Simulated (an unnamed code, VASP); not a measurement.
## Two plane-wave programs on TiC

File INCAR:

```
SYSTEM = TiC
ALGO = Normal
EDIFF = 1E-6
ENCUT = 520
GGA = PE
ISIF = 2
ISMEAR = 0
LASPH = .True.
LCHARG = .True.
LELF = .True.
LREAL = Auto
LVHAR = .True.
LWAVE = .False.
NBANDS = 78
NELM = 100
PREC = Accurate
SIGMA = 0.1
```

KPOINTS

```
k-points
0
Gamma
  6 6 6
  0 0 0
```

POSCAR

```
TiC
1.0
   -1.4426440000      4.3835890000      3.4916910000
    3.9608330000     -1.3730880000      3.4221350000
    3.8591380000      4.2123380000     -1.2713930000
Ti C
8 8
Direct
    0.5982799921      0.9106336086      0.0961288732
    0.4846568875      0.8574211751      0.5771498860
    0.3351511792      0.4004680727      0.1637024648
    0.9699842167      0.8444609797      0.6433060037
    0.2036452716      0.3504802326      0.6389542991
    0.0949399155      0.9094262333      0.1129854622
    0.8564130273      0.4391277554      0.0790473174
    0.7192577184      0.3535583736      0.6518805450
    0.5513924210      0.5450571248      0.3791325833
    0.9084488214      0.1333183327      0.8784537212
    0.1842880784      0.6355527881      0.8588733577
    0.0105097634      0.5424576548      0.3870924020
    0.2698024822      0.0389555945      0.3620982851
    0.3891475820      0.7347000666      0.9291897517
    0.7901524962      0.6852641605      0.3530727033
    0.6322594216      0.6304301014      0.8680790355
```

Input for the unnamed code:

```yaml
crystal:
  lattice:
    - [-1.442644, 4.383589, 3.491691]
    - [3.960833, -1.373088, 3.422135]
    - [3.859138, 4.212338, -1.271393]
  atoms:
    - { symbol: Ti, position: [0.5982799921, 0.9106336086, 0.0961288732] }
    - { symbol: Ti, position: [0.4846568875, 0.8574211751, 0.577149886] }
    - { symbol: Ti, position: [0.3351511792, 0.4004680727, 0.1637024648] }
    - { symbol: C, position: [0.551392421, 0.5450571248, 0.3791325833] }
    - { symbol: C, position: [0.9084488214, 0.1333183327, 0.8784537212] }
    - { symbol: Ti, position: [0.9699842167, 0.8444609797, 0.6433060037] }
    - { symbol: C, position: [0.1842880784, 0.6355527881, 0.8588733577] }
    - { symbol: C, position: [0.0105097634, 0.5424576548, 0.387092402] }
    - { symbol: C, position: [0.2698024822, 0.0389555945, 0.3620982851] }
    - { symbol: Ti, position: [0.2036452716, 0.3504802326, 0.6389542991] }
    - { symbol: Ti, position: [0.0949399155, 0.9094262333, 0.1129854622] }
    - { symbol: C, position: [0.389147582, 0.7347000666, 0.9291897517] }
    - { symbol: Ti, position: [0.8564130273, 0.4391277554, 0.0790473174] }
    - { symbol: Ti, position: [0.7192577184, 0.3535583736, 0.651880545] }
    - { symbol: C, position: [0.7901524962, 0.6852641605, 0.3530727033] }
    - { symbol: C, position: [0.6322594216, 0.6304301014, 0.8680790355] }
basis:
  ecutwfc: 420
kpoints:
  mp_grid: { grid: [6, 6, 6] }
hamiltonian:
  xc: pbe
scf:
  occupations: { method: gaussian, width: 0.1 }
  n_extra_bands: 8
output:
  forces: true
  stress: true
  eigenvalues: true
  populations: true
  dos:
    method: { smearing: { sigma: 0.1, scheme: gaussian } }
    projected: true
    de: 0.02
  write_density: true
  write_potential: true
  elf: true
  volumetric_format: npy
```

Alike in both runs: task single point; functional PBE; k mesh 6 × 6 × 6; occupations gaussian, width 0.1 eV; no spin polarisation.

|  | VASP | unnamed code |
| --- | --- | --- |
| version | VASP 6.6.1 | unnamed code |
| potentials or method | VASP PAW PBE potentials, release 64 (Ti_sv, C) | scalar-relativistic, plane waves, PAW |
| plane-wave cutoff (eV) | 520 | 420 |
| valence electrons in the cell | 128 | 128 |

|  | VASP | unnamed code | unnamed code less VASP |
| --- | --- | --- | --- |
| gap on the k mesh at the Fermi level (eV) | none | none | - |
| pressure (GPa) | 0.3 | 0.0 | -0.27 |
| rms of the force components (eV/Å) | 0.031 | 0.025 | -0.0061 |

A gap of «none» marks a metal or a gap that the smearing closes.

Run times:

|  | unnamed code | VASP |
| --- | --- | --- |
| wall time | 100 s | not given |
| run on | 4 threads | 1 core |
| processor | Intel Xeon at 2.5 GHz (Skylake/Cascade Lake) | Intel Xeon 6975P-C (Granite Rapids) |
| launch command | `dft run input.yaml --threads 4 --pin off --max-ram 9216MiB --backend cpu --events-out ev --progress --plain --runs-dir out` | `mpirun -np 1 vasp_std > vasp.out` |

Each run was timed once on a shared host, so it is rough. A time includes anything else that the run computed. The unnamed code was a development build.
